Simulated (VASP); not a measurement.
# Al16PH3 in VASP: single point with LDA

Aim: the single point of Al16PH3 with LDA.

Everything below comes from runs of VASP 6.6.1. Logs are shortened: lines on timing, memory, paths and dates and some standing lists are left out, and cuts for length are marked.

**1. The cell of the first run**

The cell holds a slab with vacuum, 20 atoms: a = 5.728 Å, b = 5.728 Å, c = 17.075 Å, α = 90.00°, β = 90.00°, γ = 90.00°.

**2. Single point, LDA**

Input file INCAR:

```
SYSTEM = Al16PH3
PREC = Accurate
ENCUT = 400
EDIFF = 1E-6
ISMEAR = 0
SIGMA = 0.15
LREAL = .False.
LASPH = .True.
NELM = 120
ALGO = Normal
ISIF = 2
LWAVE = .False.
LCHARG = .True.
LELF = .True.
LVHAR = .True.
NBANDS = 44
GGA_COMPAT = .False.
NELMDL = -8
```

Input file KPOINTS:

```
Automatic mesh
0
Gamma
  3 3 1
  0 0 0
```

Input file POSCAR:

```
Al16PH3
1.0
    5.7275650000      0.0000000000      0.0000000000
    0.0000000000      5.7275650000      0.0000000000
    0.0000000000      0.0000000000     17.0750000000
Al P H
16 1 3
Direct
    0.2500000000      0.2500000000      0.0585652000
    0.7500000000      0.2500000000      0.0585652000
    0.2500000000      0.7500000000      0.0585652000
    0.7500000000      0.7500000000      0.0585652000
    0.0001513324      0.0007987593      0.1748091564
    0.4999404964     -0.0013469529      0.1712917102
    0.0003327824      0.5041616870      0.1714777633
    0.5001906291      0.5005762426      0.1716295291
    0.2559796326      0.2544195479      0.2905759167
    0.7450267434      0.2546338413      0.2904258005
    0.2540918534      0.7469357401      0.2934101682
    0.7472870232      0.7469159973      0.2932091587
    0.0008776011     -0.0024341138      0.4005983765
    0.5016444376      0.0054506464      0.4045061352
    0.0005374320      0.4882842891      0.4033827760
    0.5009778560      0.4986024886      0.4082573512
    0.0071136881      0.8944036782      0.5398330007
    0.1990513397      0.7642658732      0.5704671815
    0.0122265200      1.0867190967      0.5936888951
   -0.1848213339      0.7692617217      0.5727960690
```

Potentials or basis: VASP PAW LDA potentials, release 64 (Al, P, H).

Started as:

```
> cat potpaw_LDA.64/Al/POTCAR potpaw_LDA.64/P/POTCAR potpaw_LDA.64/H/POTCAR > POTCAR
> mpirun -np 1 vasp_std > vasp.out
```

OUTCAR:

```text
SYSTEM = Al16PH3
   PREC = Accurate
   ENCUT = 400
   EDIFF = 1E-6
   ISMEAR = 0
   LREAL = .False.
   LASPH = .True.
   NELM = 120
   ISIF = 2
   NELMDL = -8

 ion  position               nearest neighbor table
   1  0.250  0.250  0.059-   6 2.80   8 2.80   7 2.81   5 2.83   2 2.86   3 2.86   3 2.86   2 2.86

   2  0.750  0.250  0.059-   6 2.80   8 2.80   7 2.81   5 2.83   1 2.86   4 2.86   4 2.86   1 2.86

   3  0.250  0.750  0.059-   7 2.78   6 2.79   8 2.80   5 2.84   1 2.86   4 2.86   1 2.86   4 2.86
[... 23 lines left out ...]
  15  0.001  0.488  0.403-   9 2.76  10 2.77  11 2.80  12 2.80  13 2.81  16 2.86  16 2.87  13 2.92

  16  0.501  0.499  0.408-  11 2.81  12 2.81  10 2.82   9 2.82  14 2.83  15 2.86  15 2.87  14 2.90

  17  0.007  0.894  0.540-  18 1.43  20 1.43  19 1.44  13 2.45
  18  0.199  0.764  0.570-  17 1.43
  19  0.012  0.087  0.594-  17 1.44
  20  0.815  0.769  0.573-  17 1.43

  LATTYP: Found a simple tetragonal cell.
 ALAT       =     5.7275650000
 C/A-ratio  =     2.9811970707

  Lattice vectors:

 A1 = (   5.7275650000,   0.0000000000,   0.0000000000)
 A2 = (   0.0000000000,   5.7275650000,   0.0000000000)
 A3 = (   0.0000000000,   0.0000000000,  17.0750000000)

Analysis of symmetry for initial positions (statically):
=====================================================================
 Subroutine PRICEL returns:
 Original cell was already a primitive cell.

 Routine SETGRP: Setting up the symmetry group for a
 simple tetragonal supercell.

 Subroutine GETGRP returns: Found  1 space group operations
 (whereof  1 operations were pure point group operations)
 out of a pool of 16 trial point group operations.

The static configuration has the point symmetry C_1 .

Analysis of symmetry for dynamics (positions and initial velocities):
=====================================================================
 Subroutine PRICEL returns:
 Original cell was already a primitive cell.

 Routine SETGRP: Setting up the symmetry group for a
 simple tetragonal supercell.

 Subroutine GETGRP returns: Found  1 space group operations
 (whereof  1 operations were pure point group operations)
 out of a pool of 16 trial point group operations.

The dynamic configuration has the point symmetry C_1 .

 Subroutine INISYM returns: Found  1 space group operations
 (whereof  1 operations are pure point group operations),
 and found     1 'primitive' translations

----------------------------------------------------------------------------------------

                                     Primitive cell

  volume of cell :     560.1454

  direct lattice vectors                    reciprocal lattice vectors
     5.727565000  0.000000000  0.000000000     0.174594265  0.000000000  0.000000000
     0.000000000  5.727565000  0.000000000     0.000000000  0.174594265  0.000000000
     0.000000000  0.000000000 17.075000000     0.000000000  0.000000000  0.058565154

  length of vectors
     5.727565000  5.727565000 17.075000000     0.174594265  0.174594265  0.058565154

  position of ions in fractional coordinates (direct lattice)
     0.250000000  0.250000000  0.058565200
     0.750000000  0.250000000  0.058565200
     0.250000000  0.750000000  0.058565200
     0.750000000  0.750000000  0.058565200
     0.000151332  0.000798759  0.174809156
     0.499940496  0.998653047  0.171291710
[... 12 lines left out ...]
     0.012226520  0.086719097  0.593688895
     0.815178666  0.769261722  0.572796069

  ion indices of the primitive-cell ions
   primitive index   ion index
                 1           1
                 2           2
                 3           3
                 4           4
                 5           5
                 6           6
[... 12 lines left out ...]
                19          19
                20          20

----------------------------------------------------------------------------------------

 KPOINTS: Automatic mesh

Automatic generation of k-mesh.
 Grid dimensions read from file:
 generate k-points for:    3    3    1

 Generating k-lattice:

  Cartesian coordinates                     Fractional coordinates (reciprocal lattice)
     0.058198088  0.000000000  0.000000000     0.333333333  0.000000000  0.000000000
     0.000000000  0.058198088  0.000000000     0.000000000  0.333333333  0.000000000
     0.000000000  0.000000000  0.058565154     0.000000000  0.000000000  1.000000000

  Length of vectors
     0.058198088  0.058198088  0.058565154

  Shift w.r.t. Gamma in fractional coordinates (k-lattice)
     0.000000000  0.000000000  0.000000000

 Subroutine IBZKPT returns following result:
 ===========================================

 Found      5 irreducible k-points:

 Following reciprocal coordinates:
            Coordinates               Weight
  0.000000  0.000000  0.000000      1.000000
  0.333333  0.000000  0.000000      2.000000
  0.000000  0.333333  0.000000      2.000000
  0.333333  0.333333  0.000000      2.000000
 -0.333333  0.333333  0.000000      2.000000
   k-points           NKPTS =      5   k-points in BZ     NKDIM =      5   number of bands    NBANDS=     44
   number of dos      NEDOS =    301   number of ions     NIONS =     20
   total plane-waves  NPLWV = 179200
   dimension x,y,z NGX =    40 NGY =   40 NGZ =  112
   dimension x,y,z NGXF=    80 NGYF=   80 NGZF=  224
   ions per type =              16   1   3
   NGX,Y,Z   is equivalent  to a cutoff of  11.61, 11.61, 10.90 a.u.
   NGXF,Y,Z  is equivalent  to a cutoff of  23.22, 23.22, 21.81 a.u.
 SYSTEM =  Al16PH3
   PREC   = accura    normal or accurate (medium, high low for compatibility)
   ISTART =      0    job   : 0-new  1-cont  2-samecut
   ICHARG =      2    charge: 1-file 2-atom 10-const
   ISPIN  =      1    spin polarized calculation?
   LNONCOLLINEAR =      F non collinear calculations
   LSORBIT =      F    spin-orbit coupling
   LASPH  =      T    aspherical Exc in radial PAW
   ENCUT  =  400.0 eV  29.40 Ry    5.42 a.u.   9.34  9.34 27.84*2*pi/ulx,y,z
   NELM   =    120;   NELMIN=  2; NELMDL= -8     # of ELM steps
   EDIFF  = 0.1E-05   stopping-criterion for ELM
   LREAL  =      F    real-space projection
   EDIFFG = 0.1E-04   stopping-criterion for IOM
   NSW    =      0    number of steps for IOM
   IBRION =     -1    ionic relax: 0-MD 1-quasi-New 2-CG
   NFREE  =      0    steps in history (QN), initial steepest desc. (CG)
   ISIF   =      2    stress and relaxation
   ISYM   =      2    0-nonsym 1-usesym 2-fastsym
   POTIM  = 0.5000    time-step for ionic-motion
   TEBEG  =    0.0;   TEEND  =   0.0 temperature during run
   PSTRESS=    0.0 pullay stress
   NELECT =      56.0000    total number of electrons
   NUPDOWN=      -1.0000    fix difference up-down
   EMIN   =  10.00;   EMAX   =-10.00  energy-range for DOS
   EFERMI =   0.00;   METHOD = LEGACY
   ISMEAR =     0;   SIGMA  =   0.15  broadening in eV -4-tet -1-fermi 0-gaus
   EFERMI_NEDOS =   21; number of points for ismear=-14 and -15
   IALGO  =     38    algorithm
   IMIX   =      4    mixing-type and parameters
     AMIX     =   0.40;   BMIX     =  1.00
     AMIX_MAG =   1.60;   BMIX_MAG =  1.00
  volume/ion in A,a.u.               =      28.01       189.00
  Fermi-wavevector in a.u.,A,eV,Ry     =   0.759808  1.435829  7.854757  0.577308
  Thomas-Fermi vector in A             =   1.858685
   LORBIT       =      0    0 simple, 1 ext, 2 COOP (PROOUT), +10 PAW based schemes
   GGA     = CA    functional components
   LHFCALC =     F    Hartree Fock is set to
   AEXX    =    0.0000 exact exchange contribution
   IVDW    =     0    specifies the selected vdW correction
   LEPSILON=     F    determine dielectric tensor
   LRPA    =     F    only Hartree local field effects (RPA)
 non-spin polarized calculation
 Gauss-broadening in eV      SIGMA  =   0.15
  energy-cutoff  :      400.00
  volume of cell :      560.15
 maximum number of plane-waves:     10251
 NGX is ok and might be reduce to    40

 number of electron      56.0000004 magnetization

 Free energy of the ion-electron system (eV)
  ---------------------------------------------------
  ext. energy  EPLUGINS =         0.00000000
  ---------------------------------------------------
  free energy    TOTEN  =       -79.27834496 eV

  energy without entropy =      -79.19573362  energy(sigma->0) =      -79.23703929

 E-fermi :   2.1934     XC(G=0):  -6.6274

 val. band max:        2.1829290158   @ k =   0.0000   0.0000   0.0000
 cond. band min:       2.2186128739   @ k =   0.0000   0.0000   0.0000
 fundamental gap:      0.0356838581
 Fermi energy:         2.1934048047

 k-point     1 :       0.0000    0.0000    0.0000
  band No.  band energies     occupation
      1     -11.0773      2.00000
      2      -8.5637      2.00000
      3      -7.2454      2.00000
      4      -5.0488      2.00000
      5      -4.5259      2.00000
      6      -4.4316      2.00000
[... 32 lines left out ...]
     39       4.3598      0.00000
     40       4.3776      0.00000

 k-point     2 :       0.3333    0.0000    0.0000
  band No.  band energies     occupation
      1     -11.0632      2.00000
      2      -8.0691      2.00000
      3      -6.7649      2.00000
      4      -6.5913      2.00000
      5      -5.3416      2.00000
      6      -4.7296      2.00000
[... 32 lines left out ...]
     39       4.5888      0.00000
     40       4.8060      0.00000

 k-point     3 :       0.0000    0.3333    0.0000
  band No.  band energies     occupation
      1     -11.0646      2.00000
      2      -8.0692      2.00000
      3      -6.7642      2.00000
      4      -6.5915      2.00000
      5      -5.3367      2.00000
      6      -4.6781      2.00000
[... 32 lines left out ...]
     39       4.5507      0.00000
     40       4.7837      0.00000

 k-point     4 :       0.3333    0.3333    0.0000
  band No.  band energies     occupation
      1     -11.0514      2.00000
      2      -7.5759      2.00000
      3      -6.2876      2.00000
      4      -6.1166      2.00000
      5      -6.0891      2.00000
      6      -4.9201      2.00000
[... 32 lines left out ...]
     39       4.8420      0.00000
     40       5.0225      0.00000

 k-point     5 :      -0.3333    0.3333    0.0000
  band No.  band energies     occupation
      1     -11.0514      2.00000
      2      -7.5759      2.00000
      3      -6.2878      2.00000
      4      -6.1158      2.00000
      5      -6.0897      2.00000
      6      -4.9219      2.00000
[... 32 lines left out ...]
     39       4.8497      0.00000
     40       5.0203      0.00000
 [bands above 40 left out]

------------------------ aborting loop because EDIFF is reached ----------------------------------------

  FORCE on cell =-STRESS in cart. coord.  units (eV):
  Direction    XX          YY          ZZ          XY          YZ          ZX
  --------------------------------------------------------------------------------------
  -------------------------------------------------------------------------------------
  Total       -8.7994986     -8.4221905     -0.1029863     -0.0086609      0.0220571     -0.0240615
  in kB      -25.1691033    -24.0898933     -0.2945706     -0.0247728      0.0630897     -0.0688227
  external PRESSURE =     -16.5178557 kB  Pullay stress =       0.0000000 kB

 VOLUME and BASIS-vectors are now :
 -----------------------------------------------------------------------------
  energy-cutoff  :      400.00
  volume of cell :      560.15
      direct lattice vectors                 reciprocal lattice vectors
     5.727565000  0.000000000  0.000000000     0.174594265  0.000000000  0.000000000
     0.000000000  5.727565000  0.000000000     0.000000000  0.174594265  0.000000000
     0.000000000  0.000000000 17.075000000     0.000000000  0.000000000  0.058565154

 POSITION                                       TOTAL-FORCE (eV/Angst)
 -----------------------------------------------------------------------------------
      1.43189      1.43189      1.00000        -0.019109     -0.046001      0.016085
      4.29567      1.43189      1.00000         0.021645     -0.041593      0.016292
      1.43189      4.29567      1.00000        -0.091319      0.045966     -0.033188
      4.29567      4.29567      1.00000         0.092998      0.040505     -0.029625
      0.00087      0.00457      2.98487         0.000516      0.000035      0.003388
      2.86344      5.71985      2.92481        -0.000325     -0.000844      0.002386
[... 12 lines left out ...]
      0.07003      0.49669     10.13724        -0.000678      0.001924     -0.007169
      4.66899      4.40600      9.78049         0.000648      0.002334     -0.005441
 -----------------------------------------------------------------------------------
    total drift:                               -0.000093     -0.000121      0.000473

  FREE ENERGIE OF THE ION-ELECTRON SYSTEM (eV)
  ---------------------------------------------------
  free  energy   TOTEN  =       -79.2783449588 eV

  energy  without entropy=      -79.1957336151  energy(sigma->0) =      -79.23703929
```

It took 4.4 min on 1 thread of Intel Xeon (Emerald Rapids), shared host; peak memory 0.36 GiB.

Results:

```yaml
Free_energy: -79.2783 eV
Largest_force: 0.107 eV/Å
Band_gap_on_the_k_mesh: zero (filled and empty bands overlap)
```

Forces on the atoms (eV/Å):
```
Al  -0.019 -0.046  0.016
Al   0.022 -0.042  0.016
Al  -0.091  0.046 -0.033
Al   0.093  0.041 -0.030
Al   0.001  0.000  0.003
Al   0.000 -0.001  0.002
Al   0.000 -0.002  0.002
Al   0.000  0.000  0.003
Al   0.000 -0.001 -0.002
Al   0.000  0.001 -0.002
Al   0.001 -0.001 -0.004
Al  -0.001 -0.001 -0.003
Al   0.000  0.003  0.004
Al  -0.002 -0.002  0.007
Al  -0.001  0.002  0.007
Al   0.000  0.001  0.007
P    0.001 -0.005  0.023
H   -0.001  0.001 -0.005
H   -0.001  0.002 -0.007
H    0.001  0.002 -0.005
```

Levels at points of the mesh, in eV from the Fermi level:
| k point | band 25 | band 26 | band 27 | band 28 | band 29 | band 30 | band 31 | band 32 |
| --- | --- | --- | --- | --- | --- | --- | --- | --- |
| (0.00, 0.00, 0.00) | -1.42 | -1.32 | -1.32 | -0.22 | -0.02 | -0.01 | 0.03 | 0.06 |

Caveat: the k points lie up to 0.37 Å⁻¹ apart; there is no dipole correction, which matters where the two faces differ.

The gap in the log of VASP goes by the Fermi energy; the results here count the filled bands.